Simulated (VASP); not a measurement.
# SiO2 (P1) in VASP: relaxation of cell and atoms with PBEsol

Aim: the relaxation of cell and atoms of SiO2 with PBEsol.

Everything below comes from runs of VASP 6.6.1. Logs are shortened: lines on timing, memory, paths and dates and some standing lists are left out, and cuts for length are marked.

## (1) The cell of the first run

The typed cell holds 6 atoms: a = 4.174 Å, b = 4.199 Å, c = 2.678 Å, α = 88.89°, β = 90.82°, γ = 89.19°.

## (2) Relaxation of cell and atoms, PBEsol

Contents of INCAR:

```
SYSTEM = SiO2
ALGO = Normal
EDIFF = 1E-7
EDIFFG = -0.01
ENCUT = 600
GGA = PS
IBRION = 2
ISIF = 3
ISMEAR = -1
LASPH = .TRUE.
LCHARG = .FALSE.
LREAL = .FALSE.
LWAVE = .FALSE.
NELM = 80
NSW = 100
PREC = Accurate
SIGMA = 0.05
```

Contents of KPOINTS:

```
k-points
0
G
  4 4 6
  0 0 0
```

Contents of POSCAR:

```
SiO2
1.0
    4.1738420725      0.0298026693     -0.0301449542
    0.0298026693      4.1989023424      0.0408590767
   -0.0192509967      0.0260931878      2.6782154152
Si O
2 4
Direct
    0.5096187505      0.4967527253      0.4644392496
   -0.0219919712      0.0003139669      0.0142179574
    0.6990931206      0.6854295699      0.0007533548
    0.7946991032      0.1918719918      0.5000235412
    0.3092272362      0.3450600372     -0.0229372601
    0.1951770840      0.8121238296      0.4989507317
```

Potentials or basis: VASP PAW PBE potentials, release 64 (Si, O).

On the command line:

```sh
> cat potpaw_PBE.64/Si/POTCAR potpaw_PBE.64/O/POTCAR > POTCAR
> mpirun -np 1 vasp_std > vasp.out
```

OUTCAR:

```text
SYSTEM = SiO2
   EDIFF = 1E-7
   EDIFFG = -0.01
   ENCUT = 600
   GGA = PS
   IBRION = 2
   ISIF = 3
   ISMEAR = -1
   LASPH = .TRUE.
   LREAL = .FALSE.
   NELM = 80
   NSW = 100
   PREC = Accurate

 ion  position               nearest neighbor table
   1  0.510  0.497  0.464-   3 1.67   5 1.68   5 1.73   4 1.74   3 1.83   6 1.86   2 3.11   2 3.14

   2  0.978  0.000  0.014-   4 1.73   6 1.74   4 1.74   3 1.77   6 1.85   5 2.02   1 3.11   1 3.14

   3  0.699  0.685  0.001-   1 1.67   2 1.77   1 1.83
   4  0.795  0.192  0.500-   2 1.73   1 1.74   2 1.74
   5  0.309  0.345  0.977-   1 1.68   1 1.73   2 2.02
   6  0.195  0.812  0.499-   2 1.74   2 1.85   1 1.86

  LATTYP: Found a triclinic cell.
 ALAT       =     4.9366376167
 B/A-ratio  =     0.8506208518
 C/A-ratio  =     1.0111576834
 COS(alpha) =     0.0014254874
 COS(beta)  =     0.2988387659
 COS(gamma) =     0.8400844882

  Lattice vectors:

 A1 = (   0.0490536660,   4.1728091546,  -2.6373563385)
 A2 = (   0.0298026693,   4.1989023424,   0.0408590767)
 A3 = (   4.1930930692,   0.0037094815,  -2.7083603694)

Analysis of symmetry for initial positions (statically):
=====================================================================
 Subroutine PRICEL returns:
 Original cell was already a primitive cell.

 Routine SETGRP: Setting up the symmetry group for a
 triclinic supercell.

 Subroutine GETGRP returns: Found  1 space group operations
 (whereof  1 operations were pure point group operations)
 out of a pool of  2 trial point group operations.

The static configuration has the point symmetry C_1 .

Analysis of symmetry for dynamics (positions and initial velocities):
=====================================================================
 Subroutine PRICEL returns:
 Original cell was already a primitive cell.

 Routine SETGRP: Setting up the symmetry group for a
 triclinic supercell.

 Subroutine GETGRP returns: Found  1 space group operations
 (whereof  1 operations were pure point group operations)
 out of a pool of  2 trial point group operations.

The dynamic configuration has the point symmetry C_1 .

 Subroutine INISYM returns: Found  1 space group operations
 (whereof  1 operations are pure point group operations),
 and found     1 'primitive' translations

----------------------------------------------------------------------------------------

                                     Primitive cell

  volume of cell :      46.9279

  direct lattice vectors                    reciprocal lattice vectors
     4.173842073  0.029802669 -0.030144954     0.239612232 -0.001717625  0.001739066
     0.029802669  4.198902342  0.040859077    -0.001717625  0.238192373 -0.002332995
    -0.019250997  0.026093188  2.678215415     0.002723187 -0.003653216  0.373438127

  length of vectors
     4.174057326  4.199206895  2.678411706     0.239624699  0.238209991  0.373465924

  position of ions in fractional coordinates (direct lattice)
     0.509618751  0.496752725  0.464439250
     0.978008029  0.000313967  0.014217957
     0.699093121  0.685429570  0.000753355
     0.794699103  0.191871992  0.500023541
     0.309227236  0.345060037  0.977062740
     0.195177084  0.812123830  0.498950732

  ion indices of the primitive-cell ions
   primitive index   ion index
                 1           1
                 2           2
                 3           3
                 4           4
                 5           5
                 6           6

----------------------------------------------------------------------------------------

 KPOINTS: k-points

Automatic generation of k-mesh.
 Grid dimensions read from file:
 generate k-points for:    4    4    6

 Generating k-lattice:

  Cartesian coordinates                     Fractional coordinates (reciprocal lattice)
     0.059903058 -0.000429406  0.000434766     0.250000000  0.000000000 -0.000000000
    -0.000429406  0.059548093 -0.000583249     0.000000000  0.250000000  0.000000000
     0.000453864 -0.000608869  0.062239688     0.000000000  0.000000000  0.166666667

  Length of vectors
     0.059906175  0.059552498  0.062244321

  Shift w.r.t. Gamma in fractional coordinates (k-lattice)
     0.000000000  0.000000000  0.000000000

 Subroutine IBZKPT returns following result:
 ===========================================

 Found     52 irreducible k-points:

 Following reciprocal coordinates:
            Coordinates               Weight
  0.000000  0.000000  0.000000      1.000000
  0.250000  0.000000 -0.000000      2.000000
  0.500000  0.000000 -0.000000      1.000000
  0.000000  0.250000 -0.000000      2.000000
  0.250000  0.250000 -0.000000      2.000000
  0.500000  0.250000 -0.000000      2.000000
[... 16 lines left out ...]
 -0.000000 -0.250000  0.166667      2.000000
  0.250000 -0.250000  0.166667      2.000000
 [... further k-points ...]
   k-points           NKPTS =     52   k-points in BZ     NKDIM =     52   number of bands    NBANDS=     20
   number of dos      NEDOS =    301   number of ions     NIONS =      6
   total plane-waves  NPLWV =  31104
   dimension x,y,z NGX =    36 NGY =   36 NGZ =   24
   dimension x,y,z NGXF=    72 NGYF=   72 NGZF=   48
   ions per type =               2   4
   NGX,Y,Z   is equivalent  to a cutoff of  14.34, 14.25, 14.90 a.u.
   NGXF,Y,Z  is equivalent  to a cutoff of  28.68, 28.50, 29.79 a.u.
 SYSTEM =  SiO2
   PREC   = accura    normal or accurate (medium, high low for compatibility)
   ISTART =      0    job   : 0-new  1-cont  2-samecut
   ICHARG =      2    charge: 1-file 2-atom 10-const
   ISPIN  =      1    spin polarized calculation?
   LNONCOLLINEAR =      F non collinear calculations
   LSORBIT =      F    spin-orbit coupling
   LASPH  =      T    aspherical Exc in radial PAW
   ENCUT  =  600.0 eV  44.10 Ry    6.64 a.u.   8.34  8.39  5.35*2*pi/ulx,y,z
   NELM   =     80;   NELMIN=  2; NELMDL= -5     # of ELM steps
   EDIFF  = 0.1E-06   stopping-criterion for ELM
   LREAL  =      F    real-space projection
   EDIFFG = -.1E-01   stopping-criterion for IOM
   NSW    =    100    number of steps for IOM
   IBRION =      2    ionic relax: 0-MD 1-quasi-New 2-CG
   NFREE  =      1    steps in history (QN), initial steepest desc. (CG)
   ISIF   =      3    stress and relaxation
   ISYM   =      2    0-nonsym 1-usesym 2-fastsym
   POTIM  = 0.5000    time-step for ionic-motion
   TEBEG  =    0.0;   TEEND  =   0.0 temperature during run
   PSTRESS=    0.0 pullay stress
   NELECT =      32.0000    total number of electrons
   NUPDOWN=      -1.0000    fix difference up-down
   EMIN   =  10.00;   EMAX   =-10.00  energy-range for DOS
   EFERMI =   0.00;   METHOD = LEGACY
   ISMEAR =    -1;   SIGMA  =   0.05  broadening in eV -4-tet -1-fermi 0-gaus
   EFERMI_NEDOS =   21; number of points for ismear=-14 and -15
   IALGO  =     38    algorithm
   IMIX   =      4    mixing-type and parameters
     AMIX     =   0.40;   BMIX     =  1.00
     AMIX_MAG =   1.60;   BMIX_MAG =  1.00
  volume/ion in A,a.u.               =       7.82        52.78
  Fermi-wavevector in a.u.,A,eV,Ry     =   1.440946  2.722994 28.250132  2.076326
  Thomas-Fermi vector in A             =   2.559634
   LORBIT       =      0    0 simple, 1 ext, 2 COOP (PROOUT), +10 PAW based schemes
   GGA     = PS    functional components
   LHFCALC =     F    Hartree Fock is set to
   AEXX    =    0.0000 exact exchange contribution
   IVDW    =     0    specifies the selected vdW correction
   LEPSILON=     F    determine dielectric tensor
   LRPA    =     F    only Hartree local field effects (RPA)
 conjugate gradient relaxation of ions
 non-spin polarized calculation
  energy-cutoff  :      600.00
  volume of cell :       46.93
 maximum number of plane-waves:      1584
 NGX is ok and might be reduce to    36
   NGX = 17   NGY = 17   NGZ = 11

--------------------------------------- Ionic step        1  -------------------------------------------

 number of electron      31.9999999 magnetization

 Free energy of the ion-electron system (eV)
  ---------------------------------------------------
  ext. energy  EPLUGINS =         0.00000000
  ---------------------------------------------------
  free energy    TOTEN  =       -48.40969927 eV

  energy without entropy =      -48.40969927  energy(sigma->0) =      -48.40969927

------------------------ aborting loop because EDIFF is reached ----------------------------------------

  FORCE on cell =-STRESS in cart. coord.  units (eV):
  Direction    XX          YY          ZZ          XY          YZ          ZX
  --------------------------------------------------------------------------------------
  -------------------------------------------------------------------------------------
  Total        2.7960600      3.5573795      1.8064819     -0.0234604     -1.5232756      0.8182534
  in kB       95.4609921    121.4533960     61.6755552     -0.8009659    -52.0065391     27.9361978
  external PRESSURE =      92.8633144 kB  Pullay stress =       0.0000000 kB
[... 101 lines left out ...]
  FREE ENERGIE OF THE ION-ELECTRON SYSTEM (eV)
  ---------------------------------------------------
  free  energy   TOTEN  =       -48.8508631036 eV

  energy  without entropy=      -48.8508631036  energy(sigma->0) =      -48.85086310

[... ionic steps 4 to 18 ...]

--------------------------------------- Ionic step       19  -------------------------------------------

 number of electron      32.0000000 magnetization

------------------------ aborting loop because EDIFF is reached ----------------------------------------

  FORCE on cell =-STRESS in cart. coord.  units (eV):
  Direction    XX          YY          ZZ          XY          YZ          ZX
  --------------------------------------------------------------------------------------
  -------------------------------------------------------------------------------------
  Total       -0.0264292     -0.0255169      0.0004996      0.0020685     -0.0083022      0.0116404
  in kB       -0.8979343     -0.8669382      0.0169747      0.0702780     -0.2820692      0.3954837
  external PRESSURE =      -0.5826326 kB  Pullay stress =       0.0000000 kB
[... 65 lines left out ...]
  energy  without entropy=      -48.9974037542  energy(sigma->0) =      -48.99740375

--------------------------------------- Ionic step       21  -------------------------------------------

 number of electron      32.0000000 magnetization

 Free energy of the ion-electron system (eV)
  ---------------------------------------------------
  ext. energy  EPLUGINS =         0.00000000
  ---------------------------------------------------
  free energy    TOTEN  =       -48.99741960 eV

  energy without entropy =      -48.99741960  energy(sigma->0) =      -48.99741960

 E-fermi :   9.0699     XC(G=0): -12.4672

 val. band max:        8.0070488822   @ k =   0.0000   0.0000   0.0000
 cond. band min:      13.3461990821   @ k =   0.0000   0.0000   0.0000
 fundamental gap:      5.3391501999
 Fermi energy:         9.0698811809

 k-point     1 :       0.0000    0.0000    0.0000
  band No.  band energies     occupation
      1     -14.4386      2.00000
      2     -10.8103      2.00000
      3     -10.8101      2.00000
      4     -10.5621      2.00000
      5      -2.8748      2.00000
      6       1.5752      2.00000
[... 12 lines left out ...]
     19      16.2130      0.00000
[... 513 lines left out ...]
      4     -10.1428      2.00000
      5      -1.7162      2.00000
      6      -0.0628      2.00000
[... 12 lines left out ...]
     19      17.5642      0.00000
     20      18.4966      0.00000

 [... further k-points ...]
[... 5 lines left out ...]
  --------------------------------------------------------------------------------------
  -------------------------------------------------------------------------------------
  Total        0.0044121      0.0019792      0.0146675     -0.0042643     -0.0062341      0.0004948
  in kB        0.1499657      0.0672730      0.4985398     -0.1449392     -0.2118937      0.0168186
  external PRESSURE =       0.2385928 kB  Pullay stress =       0.0000000 kB
[... 21 lines left out ...]
  FREE ENERGIE OF THE ION-ELECTRON SYSTEM (eV)
  ---------------------------------------------------
  free  energy   TOTEN  =       -48.9974195969 eV

  energy  without entropy=      -48.9974195969  energy(sigma->0) =      -48.99741960

 reached required accuracy - stopping structural energy minimisation
```

It took 7 min on 1 thread of AMD EPYC 9R14 (Zen 4), shared host; peak memory 0.17 GiB.

What came out:

| Item | Value |
| --- | --- |
| Free energy | -48.9974 eV |
| Relaxed volume | 7.86 Å³/atom |
| Relaxed cell | a = 4.192 Å, b = 4.192 Å, c = 2.683 Å, α = 90.00°, β = 90.00°, γ = 90.00° |
| Space group after relaxing (to 0.05 Å) | P4_2/mnm (No. 136) |
| Energy gained by relaxing | 98.0 meV/atom |
| Ionic steps | 21 |
| Pressure after relaxing | 0.0 GPa |
| Largest force after relaxing | 0.007 eV/Å |
| Band gap on the k mesh | 5.34 eV, direct |

Forces in eV/Å, atoms in the order of the input:
```
Si   0.000  0.006  0.002
Si   0.004 -0.003 -0.001
O   -0.004 -0.004 -0.002
O    0.001  0.000  0.000
O    0.000  0.001 -0.003
O   -0.001  0.000  0.003
```

Step by step:
```csv
step,energy change (eV),largest force (eV/Å),pressure (GPa),volume (Å³)
1,0.0000,3.5857,9.29,46.93
2,0.1756,4.3987,-14.41,50.06
3,-0.4412,1.2211,-4.98,48.29
4,-0.5634,0.4636,0.48,47.16
5,-0.5634,0.4570,0.36,47.18
6,-0.5755,0.4457,-0.16,47.18
7,-0.5776,0.2470,-0.06,47.18
8,-0.5816,0.1525,-0.29,47.17
9,-0.5817,0.1332,-0.27,47.17
10,-0.5832,0.0707,0.15,47.09
11,-0.5833,0.0785,0.25,47.07
12,-0.5844,0.0814,0.09,47.10
13,-0.5850,0.1564,-0.12,47.13
14,-0.5857,0.1171,-0.09,47.14
15,-0.5868,0.0974,0.01,47.15
16,-0.5869,0.1175,0.04,47.15
17,-0.5874,0.0679,-0.01,47.16
18,-0.5876,0.0362,-0.05,47.16
19,-0.5877,0.0181,-0.06,47.16
20,-0.5877,0.0151,-0.07,47.15
21,-0.5877,0.0066,0.02,47.14
```

Final structure:
```yaml
crystal:
  lattice:
    - [4.19179, 0.00031, 0.00001]
    - [-0.00022, 4.19199, -0.00015]
    - [0.00009, 0.00021, 2.68255]
  atoms:
    - { symbol: Si, position: [0.49763, 0.50522, 0.49257] }
    - { symbol: Si, position: [0.99760, 0.00527, 0.99257] }
    - { symbol: O, position: [0.69186, 0.69943, 0.99259] }
    - { symbol: O, position: [0.80343, 0.19943, 0.49258] }
    - { symbol: O, position: [0.30344, 0.31109, 0.99262] }
    - { symbol: O, position: [0.19185, 0.81112, 0.49252] }
```

Levels at points of the mesh, in eV from the valence-band top:
```csv
k point,band 14,band 15,band 16,band 17,band 18,band 19
"(0.00, 0.00, 0.00)",-0.88,-0.88,0.00,5.34,6.45,8.21
"(0.50, 0.00, 0.00)",-2.69,-1.07,-1.07,7.48,7.48,8.79
"(0.00, 0.50, 0.00)",-2.69,-1.07,-1.07,7.48,7.48,8.79
"(0.50, 0.50, 0.00)",-2.70,-2.27,-2.27,7.18,7.18,9.79
"(0.00, 0.00, 0.50)",-3.09,-2.68,-2.68,8.86,8.86,12.33
"(0.50, 0.00, 0.50)",-2.28,-1.76,-1.76,8.56,8.56,9.62
"(0.00, 0.50, 0.50)",-2.28,-1.76,-1.76,8.56,8.56,9.62
"(0.50, 0.50, 0.50)",-1.75,-1.55,-1.55,6.94,6.94,10.76
```

Caveat: the PAW data sets were made with another functional, which shifts forces and pressure a little. As with any semilocal functional, this PBEsol gap is likely too small.
